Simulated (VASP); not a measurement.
# LaSn7O15 (a cell with a defect) in VASP: settings compared

Aim: see how the results for LaSn7O15 (a cell with a defect) move with the level of theory and the settings. Levels: LDA, PBE. Tasks: single point.

Everything below comes from runs of VASP 6.6.1. Logs are shortened: lines on timing, memory, paths and dates and some standing lists are left out, and cuts for length are marked.

## (1) The cell of the first run

The cell holds a defect, 23 atoms: a = 6.827 Å, b = 6.827 Å, c = 6.476 Å, α = 90.00°, β = 90.00°, γ = 90.00°.

## (2) Single point, LDA

INCAR

```
PREC = Accurate
ENCUT = 520
EDIFF = 1E-6
ISMEAR = -1
SIGMA = 0.01
LREAL = False
LASPH = True
NELM = 200
ALGO = Normal
ISIF = 2
LWAVE = False
LCHARG = False
NBANDS = 116
NELECT = 200.0
GGA_COMPAT = False
LMAXMIX = 6
```

KPOINTS

```
Automatic mesh
0
Gamma
  1 1 1
  0.25 0.25 0.25
```

POSCAR

```
LaSn7O15
1.0
    4.8274600320      4.8274600320      0.0000000000
   -4.8274600320      4.8274600320      0.0000000000
    0.0000000000      0.0000000000      6.4759066843
Sn O La
7 15 1
Direct
    0.0255626561      0.4954463211      0.2524463674
    0.4916768124      0.0041823233      0.2447792119
   -0.0055383508      0.0012002817      0.0042049620
    0.5002127739      0.4928635530     -0.0045525520
   -0.0055901075      0.4969086192      0.7393289322
    0.4963394390      0.0042695696      0.7567501147
   -0.0002620218     -0.0072639891      0.5058618039
    0.0055272274      0.8046351947      0.2537205206
    0.5037229890      0.2991417717      0.2382549031
   -0.0148202245      0.1894103544      0.2612335591
    0.4664327664      0.7095648449      0.2124496972
    0.2960968929      0.0261487077     -0.0009244684
    0.8083509849      0.5066568662      0.0209934921
    0.1923580663      0.4793448620     -0.0099605406
    0.6933623544     -0.0041920392      0.0043819031
    0.0056017154      0.8079012907      0.7579691586
    0.5263890919      0.2991643133      0.7558203732
   -0.0145640960      0.1861040371      0.7488870034
    0.4882156543      0.7078346860      0.7769209590
    0.3059064646      0.0038089996      0.5026944929
    0.2075567234      0.4972449331      0.5030539959
    0.6874018809     -0.0363573139      0.4985035894
    0.5548915936      0.5328915893      0.4898691340
```

Potentials or basis: VASP PAW LDA potentials, release 64 (Sn_d, O, La).

Launch:

```console
$ cat potpaw_LDA.64/Sn_d/POTCAR potpaw_LDA.64/O/POTCAR potpaw_LDA.64/La/POTCAR > POTCAR
$ mpirun -np 1 vasp_std > vasp.out
```

OUTCAR:

```text
PREC = Accurate
   ENCUT = 520
   EDIFF = 1E-6
   ISMEAR = -1
   LREAL = False
   LASPH = True
   NELM = 200
   ISIF = 2
   NELECT = 200.0

 ion  position               nearest neighbor table
   1  0.026  0.495  0.252-  21 2.04  14 2.05  10 2.11  13 2.11   8 2.12   5 3.16   5 3.33  23 3.57
                             4 3.64   3 3.74
   2  0.492  0.004  0.245-   9 2.02  11 2.03  15 2.08  12 2.08  20 2.10  22 2.14   6 3.16   6 3.32
                            23 3.61   4 3.71   3 3.74
   3  0.994  0.001  0.004-  15 2.06  12 2.07  16 2.07  18 2.08   8 2.10  10 2.10   7 3.23   7 3.25
                             2 3.74   1 3.74
   4  0.500  0.493  0.995-  19 2.04  17 2.05  11 2.05   9 2.05  14 2.10  13 2.11  23 3.24  23 3.31
                             1 3.64   6 3.68   2 3.71
   5  0.994  0.497  0.739-  21 2.11  14 2.12  18 2.12  16 2.13  13 2.22   1 3.16   1 3.33  23 3.42
                             7 3.71
   6  0.496  0.004  0.757-  17 2.02  19 2.03  12 2.09  15 2.09  20 2.10  22 2.14   2 3.16   2 3.32
                            23 3.67   4 3.68
   7  1.000  0.993  0.506-  18 2.06  16 2.06   8 2.08  10 2.08  20 2.09  22 2.14   3 3.23   3 3.25
                             5 3.71
   8  0.006  0.805  0.254-   7 2.08   3 2.10   1 2.12
   9  0.504  0.299  0.238-   2 2.02   4 2.05  23 2.31
  10  0.985  0.189  0.261-   7 2.08   3 2.10   1 2.11
  11  0.466  0.710  0.212-   2 2.03   4 2.05  23 2.25
  12  0.296  0.026  0.999-   3 2.07   2 2.08   6 2.09
  13  0.808  0.507  0.021-   1 2.11   4 2.11   5 2.22
  14  0.192  0.479  0.990-   1 2.05   4 2.10   5 2.12
  15  0.693  0.996  0.004-   3 2.06   2 2.08   6 2.09
  16  0.006  0.808  0.758-   7 2.06   3 2.07   5 2.13
  17  0.526  0.299  0.756-   6 2.02   4 2.05  23 2.36
  18  0.985  0.186  0.749-   7 2.06   3 2.08   5 2.12
  19  0.488  0.708  0.777-   6 2.03   4 2.04  23 2.26
  20  0.306  0.004  0.503-   7 2.09   6 2.10   2 2.10
  21  0.208  0.497  0.503-   1 2.04   5 2.11  23 2.39
  22  0.687  0.964  0.499-   2 2.14   6 2.14   7 2.14
  23  0.555  0.533  0.490-  11 2.25  19 2.26   9 2.31  17 2.36  21 2.39   4 3.24   4 3.31   5 3.42
                             1 3.57   2 3.61   6 3.67

  LATTYP: Found a simple tetragonal cell.
 ALAT       =     6.8270594491
 C/A-ratio  =     0.9485645661

  Lattice vectors:

 A1 = (   4.8274600320,   4.8274600320,   0.0000000000)
 A2 = (  -4.8274600320,   4.8274600320,   0.0000000000)
 A3 = (   0.0000000000,   0.0000000000,   6.4759066843)

Analysis of symmetry for initial positions (statically):
=====================================================================
 Subroutine PRICEL returns:
 Original cell was already a primitive cell.

 Routine SETGRP: Setting up the symmetry group for a
 simple tetragonal supercell.

 Subroutine GETGRP returns: Found  1 space group operations
 (whereof  1 operations were pure point group operations)
 out of a pool of 16 trial point group operations.

The static configuration has the point symmetry C_1 .

Analysis of symmetry for dynamics (positions and initial velocities):
=====================================================================
 Subroutine PRICEL returns:
 Original cell was already a primitive cell.

 Routine SETGRP: Setting up the symmetry group for a
 simple tetragonal supercell.

 Subroutine GETGRP returns: Found  1 space group operations
 (whereof  1 operations were pure point group operations)
 out of a pool of 16 trial point group operations.

The dynamic configuration has the point symmetry C_1 .

 Subroutine INISYM returns: Found  1 space group operations
 (whereof  1 operations are pure point group operations),
 and found     1 'primitive' translations

----------------------------------------------------------------------------------------

                                     Primitive cell

  volume of cell :     301.8339

  direct lattice vectors                    reciprocal lattice vectors
     4.827460032  4.827460032  0.000000000     0.103574136  0.103574136  0.000000000
    -4.827460032  4.827460032  0.000000000    -0.103574136  0.103574136  0.000000000
     0.000000000  0.000000000  6.475906684     0.000000000  0.000000000  0.154418531

  length of vectors
     6.827059449  6.827059449  6.475906684     0.146475947  0.146475947  0.154418531

  position of ions in fractional coordinates (direct lattice)
     0.025562656  0.495446321  0.252446367
     0.491676812  0.004182323  0.244779212
     0.994461649  0.001200282  0.004204962
     0.500212774  0.492863553  0.995447448
     0.994409893  0.496908619  0.739328932
     0.496339439  0.004269570  0.756750115
[... 15 lines left out ...]
     0.687401881  0.963642686  0.498503589
     0.554891594  0.532891589  0.489869134

  ion indices of the primitive-cell ions
   primitive index   ion index
                 1           1
                 2           2
                 3           3
                 4           4
                 5           5
                 6           6
[... 15 lines left out ...]
                22          22
                23          23

----------------------------------------------------------------------------------------

 KPOINTS: Automatic mesh

Automatic generation of k-mesh.
 Grid dimensions read from file:
 generate k-points for:    1    1    1

 Generating k-lattice:

  Cartesian coordinates                     Fractional coordinates (reciprocal lattice)
     0.103574136  0.103574136  0.000000000     1.000000000  0.000000000  0.000000000
    -0.103574136  0.103574136  0.000000000     0.000000000  1.000000000  0.000000000
     0.000000000  0.000000000  0.154418531     0.000000000  0.000000000  1.000000000

  Length of vectors
     0.146475947  0.146475947  0.154418531

  Shift w.r.t. Gamma in fractional coordinates (k-lattice)
     0.250000000  0.250000000  0.250000000

 Subroutine IBZKPT returns following result:
 ===========================================

 Found      4 irreducible k-points:

 Following reciprocal coordinates:
            Coordinates               Weight
  0.250000  0.250000  0.250000      2.000000
 -0.250000  0.250000  0.250000      2.000000
 -0.250000 -0.250000  0.250000      2.000000
  0.250000 -0.250000  0.250000      2.000000
   k-points           NKPTS =      4   k-points in BZ     NKDIM =      4   number of bands    NBANDS=    116
   number of dos      NEDOS =    301   number of ions     NIONS =     23
   total plane-waves  NPLWV = 139968
   dimension x,y,z NGX =    54 NGY =   54 NGZ =   48
   dimension x,y,z NGXF=   108 NGYF=  108 NGZF=   96
   ions per type =               7  15   1
   NGX,Y,Z   is equivalent  to a cutoff of  13.15, 13.15, 12.32 a.u.
   NGXF,Y,Z  is equivalent  to a cutoff of  26.30, 26.30, 24.64 a.u.
 SYSTEM =  unknown system
   PREC   = accura    normal or accurate (medium, high low for compatibility)
   ISTART =      0    job   : 0-new  1-cont  2-samecut
   ICHARG =      2    charge: 1-file 2-atom 10-const
   ISPIN  =      1    spin polarized calculation?
   LNONCOLLINEAR =      F non collinear calculations
   LSORBIT =      F    spin-orbit coupling
   LASPH  =      T    aspherical Exc in radial PAW
   ENCUT  =  520.0 eV  38.22 Ry    6.18 a.u.  12.69 12.69 12.04*2*pi/ulx,y,z
   NELM   =    200;   NELMIN=  2; NELMDL= -5     # of ELM steps
   EDIFF  = 0.1E-05   stopping-criterion for ELM
   LREAL  =      F    real-space projection
   EDIFFG = 0.1E-04   stopping-criterion for IOM
   NSW    =      0    number of steps for IOM
   IBRION =     -1    ionic relax: 0-MD 1-quasi-New 2-CG
   NFREE  =      0    steps in history (QN), initial steepest desc. (CG)
   ISIF   =      2    stress and relaxation
   ISYM   =      2    0-nonsym 1-usesym 2-fastsym
   POTIM  = 0.5000    time-step for ionic-motion
   TEBEG  =    0.0;   TEEND  =   0.0 temperature during run
   PSTRESS=    0.0 pullay stress
   NELECT =     200.0000    total number of electrons
   NUPDOWN=      -1.0000    fix difference up-down
   EMIN   =  10.00;   EMAX   =-10.00  energy-range for DOS
   EFERMI =   0.00;   METHOD = LEGACY
   ISMEAR =    -1;   SIGMA  =   0.01  broadening in eV -4-tet -1-fermi 0-gaus
   EFERMI_NEDOS =   21; number of points for ismear=-14 and -15
   IALGO  =     38    algorithm
   IMIX   =      4    mixing-type and parameters
     AMIX     =   0.40;   BMIX     =  1.00
     AMIX_MAG =   1.60;   BMIX_MAG =  1.00
  volume/ion in A,a.u.               =      13.12        88.56
  Fermi-wavevector in a.u.,A,eV,Ry     =   1.427235  2.697083 27.715067  2.037000
  Thomas-Fermi vector in A             =   2.547426
   LORBIT       =      0    0 simple, 1 ext, 2 COOP (PROOUT), +10 PAW based schemes
   GGA     = CA    functional components
   LHFCALC =     F    Hartree Fock is set to
   AEXX    =    0.0000 exact exchange contribution
   IVDW    =     0    specifies the selected vdW correction
   LEPSILON=     F    determine dielectric tensor
   LRPA    =     F    only Hartree local field effects (RPA)
 non-spin polarized calculation
  energy-cutoff  :      520.00
  volume of cell :      301.83
 maximum number of plane-waves:      8114
 NGX is ok and might be reduce to    50

 number of electron     199.9999972 magnetization

 Free energy of the ion-electron system (eV)
  ---------------------------------------------------
  ext. energy  EPLUGINS =         0.00000000
  ---------------------------------------------------
  free energy    TOTEN  =      -156.55540680 eV

  energy without entropy =     -156.55540680  energy(sigma->0) =     -156.55540680

 E-fermi :   6.9553     XC(G=0): -11.4601

 val. band max:        6.6593588955   @ k =  -0.2500  -0.2500   0.2500
 cond. band min:       8.1942072997   @ k =  -0.2500  -0.2500   0.2500
 fundamental gap:      1.5348484042
 Fermi energy:         6.9553451590

 k-point     1 :       0.2500    0.2500    0.2500
  band No.  band energies     occupation
      1     -23.9403      2.00000
      2     -15.4689      2.00000
      3     -15.4501      2.00000
      4     -15.3982      2.00000
      5     -15.2819      2.00000
      6     -15.2499      2.00000
[... 104 lines left out ...]
    111      11.0507      0.00000
    112      11.1078      0.00000

 k-point     2 :      -0.2500    0.2500    0.2500
  band No.  band energies     occupation
      1     -23.9403      2.00000
      2     -15.4699      2.00000
      3     -15.4471      2.00000
      4     -15.4008      2.00000
      5     -15.2823      2.00000
      6     -15.2501      2.00000
[... 104 lines left out ...]
    111      11.0101      0.00000
    112      11.1286      0.00000

 k-point     3 :      -0.2500   -0.2500    0.2500
  band No.  band energies     occupation
      1     -23.9403      2.00000
      2     -15.4725      2.00000
      3     -15.4431      2.00000
      4     -15.4010      2.00000
      5     -15.2815      2.00000
      6     -15.2534      2.00000
[... 104 lines left out ...]
    111      11.0184      0.00000
    112      11.1344      0.00000

 k-point     4 :       0.2500   -0.2500    0.2500
  band No.  band energies     occupation
      1     -23.9403      2.00000
      2     -15.4720      2.00000
      3     -15.4466      2.00000
      4     -15.3984      2.00000
      5     -15.2798      2.00000
      6     -15.2540      2.00000
[... 104 lines left out ...]
    111      11.0375      0.00000
    112      11.1038      0.00000
 [bands above 112 left out]

------------------------ aborting loop because EDIFF is reached ----------------------------------------

  FORCE on cell =-STRESS in cart. coord.  units (eV):
  Direction    XX          YY          ZZ          XY          YZ          ZX
  --------------------------------------------------------------------------------------
  -------------------------------------------------------------------------------------
  Total        7.2789557      6.9449394      7.9576761     -2.2337798     -0.0761522     -0.1971494
  in kB       38.6377391     36.8647330     42.2404845    -11.8572231     -0.4042270     -1.0464970
  external PRESSURE =      39.2476522 kB  Pullay stress =       0.0000000 kB

 VOLUME and BASIS-vectors are now :
 -----------------------------------------------------------------------------
  energy-cutoff  :      520.00
  volume of cell :      301.83
      direct lattice vectors                 reciprocal lattice vectors
     4.827460032  4.827460032  0.000000000     0.103574136  0.103574136  0.000000000
    -4.827460032  4.827460032  0.000000000    -0.103574136  0.103574136  0.000000000
     0.000000000  0.000000000  6.475906684     0.000000000  0.000000000  0.154418531

 POSITION                                       TOTAL-FORCE (eV/Angst)
 -----------------------------------------------------------------------------------
     -2.26834      2.51515      1.63482         0.045241      0.100846     -0.202521
      2.35336      2.39374      1.58517        -0.000380     -0.039828     -0.083174
      4.79493      4.80652      0.02723        -0.011297      0.009399      0.007673
      0.03548      4.79404      6.44642        -0.055148      0.014286     -0.077079
      2.40167      7.19928      4.78783         0.166420      0.088707      0.224270
      2.37545      2.41667      4.90064        -0.001346     -0.012016      0.072415
[... 15 lines left out ...]
     -1.33354      7.97035      3.22826        -0.099482     -0.040357     -0.001807
      0.10620      5.25123      3.17235        -0.303766     -0.220198      0.305689
 -----------------------------------------------------------------------------------
    total drift:                                0.000988     -0.000749      0.000213

  FREE ENERGIE OF THE ION-ELECTRON SYSTEM (eV)
  ---------------------------------------------------
  free  energy   TOTEN  =      -156.5554068039 eV

  energy  without entropy=     -156.5554068039  energy(sigma->0) =     -156.55540680
```

Run time: 8 min. Hardware: 1 thread of Intel Xeon (Emerald Rapids), shared host; peak memory 0.34 GiB.

What came out:

| Property | Result |
| --- | --- |
| Free energy | -156.5554 eV |
| Largest force | 0.484 eV/Å |

Forces in eV/Å, atoms in the order of the input:
```
Sn   0.045  0.101 -0.203
Sn   0.000 -0.040 -0.083
Sn  -0.011  0.009  0.008
Sn  -0.055  0.014 -0.077
Sn   0.166  0.089  0.224
Sn  -0.001 -0.012  0.072
Sn  -0.001  0.026 -0.037
O   -0.110  0.079  0.020
O    0.017  0.036 -0.064
O    0.159 -0.031 -0.007
O    0.104  0.039  0.085
O    0.134  0.011 -0.005
O    0.114  0.040 -0.075
O   -0.128 -0.035  0.043
O   -0.096 -0.023 -0.010
O   -0.047  0.007 -0.074
O   -0.081  0.003  0.041
O    0.066 -0.048  0.004
O    0.086  0.028  0.035
O    0.094  0.041 -0.023
O   -0.051 -0.075 -0.178
O   -0.099 -0.040 -0.002
La  -0.304 -0.220  0.306
```

Caveat: the cell carries a net charge on a neutralising background, which shifts energy and pressure; the cell is charged against a uniform background, so pressure and absolute levels hang on convention; spin-orbit coupling is left out, which moves the levels of the heavy elements.

## (3) Single point, PBE

INCAR

```
PREC = Accurate
ENCUT = 520
EDIFF = 1E-6
ISMEAR = 0
SIGMA = 0.01
LREAL = F
LASPH = T
NELM = 200
ALGO = Normal
ISIF = 2
LWAVE = F
LCHARG = F
GGA = PE
NELECT = 200.0
NBANDS = 116
GGA_COMPAT = F
LMAXMIX = 6
```

KPOINTS is that of step 2.

Edit POSCAR of step 2 so:

```diff
@@ -2,5 +2,5 @@
 1.0
-    4.8274600320      4.8274600320      0.0000000000
-   -4.8274600320      4.8274600320      0.0000000000
-    0.0000000000      0.0000000000      6.4759066843
+    4.8274600300      4.8274600300      0.0000000000
+   -4.8274600300      4.8274600300      0.0000000000
+    0.0000000000      0.0000000000      6.4759066800
 Sn O La
```

Potentials or basis: VASP PAW PBE potentials, release 64 (Sn_d, O, La).

Launch:

```console
$ cat potpaw_PBE.64/Sn_d/POTCAR potpaw_PBE.64/O/POTCAR potpaw_PBE.64/La/POTCAR > POTCAR
$ mpirun -np 1 vasp_std > vasp.out
```

It took 6.4 min on 1 thread of Intel Xeon 8481C, shared host; peak memory 0.43 GiB.

Results (log left out):

```yaml
Free_energy: -137.5189 eV
Largest_force: 0.308 eV/Å
```

Forces on the atoms (eV/Å):
```
Sn  -0.073 -0.006  0.047
Sn   0.006 -0.006 -0.003
Sn  -0.012  0.005  0.039
Sn   0.007 -0.002 -0.094
Sn  -0.032 -0.092 -0.029
Sn  -0.012  0.015  0.018
Sn  -0.020 -0.004 -0.052
O   -0.025 -0.007  0.000
O    0.023  0.033  0.044
O    0.022  0.008  0.007
O    0.012 -0.032  0.110
O    0.013 -0.022 -0.020
O    0.041  0.020 -0.075
O   -0.033 -0.006 -0.026
O   -0.004  0.030 -0.008
O    0.086 -0.079 -0.042
O   -0.044  0.031 -0.076
O   -0.068  0.033  0.005
O    0.026 -0.014  0.001
O    0.005 -0.008 -0.020
O    0.120  0.048 -0.112
O    0.007  0.008 -0.015
La  -0.045  0.046  0.301
```

Levels at points of the mesh, in eV from the Fermi level:
```csv
k point,band 96,band 97,band 98,band 99,band 100,band 101,band 102,band 103,band 104,band 105
"(0.25, 0.25, 0.25)",-1.95,-1.93,-1.78,-1.66,-0.11,1.56,2.02,3.13,3.46,3.59
```

Caveat: the cell carries a net charge on a neutralising background, which shifts energy and pressure; the cell is charged against a uniform background, so pressure and absolute levels hang on convention; spin-orbit coupling is left out, which moves the levels of the heavy elements.
